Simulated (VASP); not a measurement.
# AlN (P6_3mc) in VASP: relaxation of cell and atoms with PBE

Aim: the relaxation of cell and atoms of AlN with PBE.

All numbers are computed with VASP 6.6.1; they aren't measurements. Logs are shortened: lines on timing, memory, paths and dates and some standing lists are left out, and cuts for length are marked.

**1. The cell of the first run**

It takes space group P6_3mc (No. 186, hexagonal). Conventional cell: a = 3.112 Å, b = 3.112 Å, c = 4.982 Å, α = 90.00°, β = 90.00°, γ = 120.00°. Within 2.5 Å of Al (site symmetry 3m) lie 4 N at 1.89 to 1.90 Å. N (site symmetry 3m) has 4 Al at 1.89 to 1.90 Å within 2.5 Å.

**2. Relaxation of cell and atoms, PBE**

Contents of INCAR:

```
PREC = Accurate
ENCUT = 600
EDIFF = 1E-7
ISMEAR = 0
SIGMA = 0.01
LREAL = F
LASPH = T
NELM = 120
ALGO = Normal
ISIF = 3
LWAVE = F
LCHARG = F
GGA = PE
IBRION = 2
NSW = 80
EDIFFG = -0.01
GGA_COMPAT = F
NELMIN = 4
```

Contents of KPOINTS:

```
Automatic mesh
0
Gamma
  6 6 4
```

Contents of POSCAR:

```
AlN
1.0
    1.5560000000     -2.6950710566      0.0000000000
    1.5560000000      2.6950710566      0.0000000000
    0.0000000000      0.0000000000      4.9820000000
Al N
2 2
Direct
    0.3333333333      0.6666666667      0.0000000000
    0.6666666667      0.3333333333      0.5000000000
    0.3333333333      0.6666666667      0.3820000000
    0.6666666667      0.3333333333      0.8820000000
```

Potentials or basis: VASP PAW PBE potentials, release 64 (Al, N).

Run with:

```sh
$ cat potpaw_PBE.64/Al/POTCAR potpaw_PBE.64/N/POTCAR > POTCAR
$ mpirun -np 1 vasp_std > vasp.out
```

OUTCAR:

```text
PREC = Accurate
   ENCUT = 600
   EDIFF = 1E-7
   ISMEAR = 0
   LREAL = F
   LASPH = T
   NELM = 120
   ISIF = 3
   GGA = PE
   IBRION = 2
   NSW = 80
   EDIFFG = -0.01
   NELMIN = 4

 ion  position               nearest neighbor table
   1  0.333  0.667  0.000-   4 1.89   4 1.89   4 1.89   3 1.90   2 3.07   2 3.07   2 3.07   2 3.07
                             2 3.07   2 3.07
   2  0.667  0.333  0.500-   3 1.89   3 1.89   3 1.89   4 1.90   1 3.07   1 3.07   1 3.07   1 3.07
                             1 3.07   1 3.07
   3  0.333  0.667  0.382-   2 1.89   2 1.89   2 1.89   1 1.90
   4  0.667  0.333  0.882-   1 1.89   1 1.89   1 1.89   2 1.90

  LATTYP: Found a hexagonal cell.
 ALAT       =     3.1120000000
 C/A-ratio  =     1.6008997429

  Lattice vectors:

 A1 = (   1.5560000000,  -2.6950710566,   0.0000000000)
 A2 = (   1.5560000000,   2.6950710566,   0.0000000000)
 A3 = (   0.0000000000,   0.0000000000,   4.9820000000)

Analysis of symmetry for initial positions (statically):
=====================================================================
 Subroutine PRICEL returns:
 Original cell was already a primitive cell.

 Routine SETGRP: Setting up the symmetry group for a
 hexagonal supercell.

 Subroutine GETGRP returns: Found 12 space group operations
 (whereof  6 operations were pure point group operations)
 out of a pool of 24 trial point group operations.

The static configuration has the point symmetry C_3v.
 The point group associated with its full space group is C_6v.

Analysis of symmetry for dynamics (positions and initial velocities):
=====================================================================
 Subroutine PRICEL returns:
 Original cell was already a primitive cell.

 Routine SETGRP: Setting up the symmetry group for a
 hexagonal supercell.

 Subroutine GETGRP returns: Found 12 space group operations
 (whereof  6 operations were pure point group operations)
 out of a pool of 24 trial point group operations.

The dynamic configuration has the point symmetry C_3v.
 The point group associated with its full space group is C_6v.

 Subroutine INISYM returns: Found 12 space group operations
 (whereof  6 operations are pure point group operations),
 and found     1 'primitive' translations

----------------------------------------------------------------------------------------

                                     Primitive cell

  volume of cell :      41.7843

  direct lattice vectors                    reciprocal lattice vectors
     1.556000000 -2.695071057  0.000000000     0.321336761 -0.185523865  0.000000000
     1.556000000  2.695071057  0.000000000     0.321336761  0.185523865  0.000000000
     0.000000000  0.000000000  4.982000000     0.000000000  0.000000000  0.200722601

  length of vectors
     3.112000000  3.112000000  4.982000000     0.371047731  0.371047731  0.200722601

  position of ions in fractional coordinates (direct lattice)
     0.333333333  0.666666667  0.000000000
     0.666666667  0.333333333  0.500000000
     0.333333333  0.666666667  0.382000000
     0.666666667  0.333333333  0.882000000

  ion indices of the primitive-cell ions
   primitive index   ion index
                 1           1
                 2           2
                 3           3
                 4           4

----------------------------------------------------------------------------------------

 KPOINTS: Automatic mesh

Automatic generation of k-mesh.
 Grid dimensions read from file:
 generate k-points for:    6    6    4

 Generating k-lattice:

  Cartesian coordinates                     Fractional coordinates (reciprocal lattice)
     0.053556127 -0.030920644  0.000000000     0.166666667 -0.000000000  0.000000000
     0.053556127  0.030920644  0.000000000    -0.000000000  0.166666667  0.000000000
     0.000000000  0.000000000  0.050180650     0.000000000  0.000000000  0.250000000

  Length of vectors
     0.061841288  0.061841288  0.050180650

  Shift w.r.t. Gamma in fractional coordinates (k-lattice)
     0.000000000  0.000000000  0.000000000

 Subroutine IBZKPT returns following result:
 ===========================================

 Found     21 irreducible k-points:

 Following reciprocal coordinates:
            Coordinates               Weight
  0.000000  0.000000  0.000000      1.000000
  0.166667  0.000000  0.000000      6.000000
  0.333333  0.000000  0.000000      6.000000
  0.500000  0.000000  0.000000      3.000000
  0.166667  0.166667  0.000000      6.000000
  0.333333  0.166667  0.000000     12.000000
[... 13 lines left out ...]
  0.333333  0.166667  0.500000     12.000000
  0.333333  0.333333  0.500000      2.000000
   k-points           NKPTS =     21   k-points in BZ     NKDIM =     21   number of bands    NBANDS=     12
   number of dos      NEDOS =    301   number of ions     NIONS =      4
   total plane-waves  NPLWV =  31360
   dimension x,y,z NGX =    28 NGY =   28 NGZ =   40
   dimension x,y,z NGXF=    56 NGYF=   56 NGZF=   80
   ions per type =               2   2
   NGX,Y,Z   is equivalent  to a cutoff of  14.96, 14.96, 13.35 a.u.
   NGXF,Y,Z  is equivalent  to a cutoff of  29.92, 29.92, 26.70 a.u.
 SYSTEM =  unknown system
   PREC   = accura    normal or accurate (medium, high low for compatibility)
   ISTART =      0    job   : 0-new  1-cont  2-samecut
   ICHARG =      2    charge: 1-file 2-atom 10-const
   ISPIN  =      1    spin polarized calculation?
   LNONCOLLINEAR =      F non collinear calculations
   LSORBIT =      F    spin-orbit coupling
   LASPH  =      T    aspherical Exc in radial PAW
   ENCUT  =  600.0 eV  44.10 Ry    6.64 a.u.   6.22  6.22  9.95*2*pi/ulx,y,z
   NELM   =    120;   NELMIN=  4; NELMDL= -5     # of ELM steps
   EDIFF  = 0.1E-06   stopping-criterion for ELM
   LREAL  =      F    real-space projection
   EDIFFG = -.1E-01   stopping-criterion for IOM
   NSW    =     80    number of steps for IOM
   IBRION =      2    ionic relax: 0-MD 1-quasi-New 2-CG
   NFREE  =      1    steps in history (QN), initial steepest desc. (CG)
   ISIF   =      3    stress and relaxation
   ISYM   =      2    0-nonsym 1-usesym 2-fastsym
   POTIM  = 0.5000    time-step for ionic-motion
   TEBEG  =    0.0;   TEEND  =   0.0 temperature during run
   PSTRESS=    0.0 pullay stress
   NELECT =      16.0000    total number of electrons
   NUPDOWN=      -1.0000    fix difference up-down
   EMIN   =  10.00;   EMAX   =-10.00  energy-range for DOS
   EFERMI =   0.00;   METHOD = LEGACY
   ISMEAR =     0;   SIGMA  =   0.01  broadening in eV -4-tet -1-fermi 0-gaus
   EFERMI_NEDOS =   21; number of points for ismear=-14 and -15
   IALGO  =     38    algorithm
   IMIX   =      4    mixing-type and parameters
     AMIX     =   0.40;   BMIX     =  1.00
     AMIX_MAG =   1.60;   BMIX_MAG =  1.00
  volume/ion in A,a.u.               =      10.45        70.49
  Fermi-wavevector in a.u.,A,eV,Ry     =   1.188804  2.246514 19.228506  1.413255
  Thomas-Fermi vector in A             =   2.324926
   LORBIT       =      0    0 simple, 1 ext, 2 COOP (PROOUT), +10 PAW based schemes
   GGA     = PE    functional components
   LHFCALC =     F    Hartree Fock is set to
   AEXX    =    0.0000 exact exchange contribution
   IVDW    =     0    specifies the selected vdW correction
   LEPSILON=     F    determine dielectric tensor
   LRPA    =     F    only Hartree local field effects (RPA)
 conjugate gradient relaxation of ions
 non-spin polarized calculation
 Gauss-broadening in eV      SIGMA  =   0.01
  energy-cutoff  :      600.00
  volume of cell :       41.78
 maximum number of plane-waves:      1412
 NGX is ok and might be reduce to    28

--------------------------------------- Ionic step        1  -------------------------------------------

 number of electron      15.9999999 magnetization

 Free energy of the ion-electron system (eV)
  ---------------------------------------------------
  ext. energy  EPLUGINS =         0.00000000
  ---------------------------------------------------
  free energy    TOTEN  =       -29.77390832 eV

  energy without entropy =      -29.77390832  energy(sigma->0) =      -29.77390832

------------------------ aborting loop because EDIFF is reached ----------------------------------------

  FORCE on cell =-STRESS in cart. coord.  units (eV):
  Direction    XX          YY          ZZ          XY          YZ          ZX
  --------------------------------------------------------------------------------------
  -------------------------------------------------------------------------------------
  Total        0.8812943      0.8812943      0.8844680      0.0000000      0.0000000      0.0000000
  in kB       33.7923197     33.7923197     33.9140127      0.0000000      0.0000000      0.0000000
  external PRESSURE =      33.8328841 kB  Pullay stress =       0.0000000 kB
[... 99 lines left out ...]
  energy  without entropy=      -29.7812446162  energy(sigma->0) =      -29.78124462

--------------------------------------- Ionic step        4  -------------------------------------------

 number of electron      15.9999999 magnetization

 Free energy of the ion-electron system (eV)
  ---------------------------------------------------
  ext. energy  EPLUGINS =         0.00000000
  ---------------------------------------------------
  free energy    TOTEN  =       -29.78128021 eV

  energy without entropy =      -29.78128021  energy(sigma->0) =      -29.78128021

 E-fermi :   6.0923     XC(G=0): -10.8357

 val. band max:        5.9905208025   @ k =   0.0000   0.0000   0.0000
 cond. band min:      10.0460657011   @ k =   0.0000   0.0000   0.0000
 fundamental gap:      4.0555448986
 Fermi energy:         6.0922688695

 k-point     1 :       0.0000    0.0000    0.0000
  band No.  band energies     occupation
      1      -9.0960      2.00000
      2      -7.0048      2.00000
      3       0.0721      2.00000
      4       5.1344      2.00000
      5       5.1344      2.00000
      6       5.7791      2.00000
      7       5.7791      2.00000
      8       5.9905      2.00000
      9      10.0461      0.00000
     10      12.5053      0.00000
     11      16.4628      0.00000
     12      17.0194      0.00000
[... 329 lines left out ...]
  FREE ENERGIE OF THE ION-ELECTRON SYSTEM (eV)
  ---------------------------------------------------
  free  energy   TOTEN  =       -29.7812802138 eV

  energy  without entropy=      -29.7812802138  energy(sigma->0) =      -29.78128021

 reached required accuracy - stopping structural energy minimisation
```

It took 27 s on 1 thread of Intel Xeon 8481C, shared host; peak memory 0.17 GiB.

Results:

| Item | Value |
| --- | --- |
| Free energy | -29.7813 eV |
| Relaxed volume | 10.62 Å³/atom |
| Relaxed cell | a = 3.129 Å, b = 3.129 Å, c = 5.013 Å, α = 90.00°, β = 90.00°, γ = 120.00° |
| Space group after relaxing (to 0.1 Å) | P6_3mc (No. 186) |
| Energy gained by relaxing | 1.8 meV/atom |
| Ionic steps | 4 |
| Pressure after relaxing | 0.0 GPa |
| Largest force after relaxing | 0.008 eV/Å |
| Band gap on the k mesh | 4.06 eV |

Forces on the atoms (eV/Å):
```
Al   0.000  0.000  0.008
Al   0.000  0.000  0.008
N    0.000  0.000 -0.008
N    0.000  0.000 -0.008
```

Step by step:
```tsv
step	energy change (eV)	largest force (eV/Å)	pressure (GPa)	volume (Å³)
1	0.0000	0.0053	3.38	41.78
2	-0.0016	0.0115	-2.82	43.13
3	-0.0073	0.0086	0.00	42.49
4	-0.0074	0.0081	0.00	42.49
```

Final structure:
```yaml
crystal:
  lattice:
    - [1.56434, -2.70951, 0.00000]
    - [1.56434, 2.70951, 0.00000]
    - [0.00000, 0.00000, 5.01271]
  atoms:
    - { symbol: Al, position: [0.33333, 0.66667, 0.00010] }
    - { symbol: Al, position: [0.66667, 0.33333, 0.50010] }
    - { symbol: N, position: [0.33333, 0.66667, 0.38190] }
    - { symbol: N, position: [0.66667, 0.33333, 0.88190] }
```
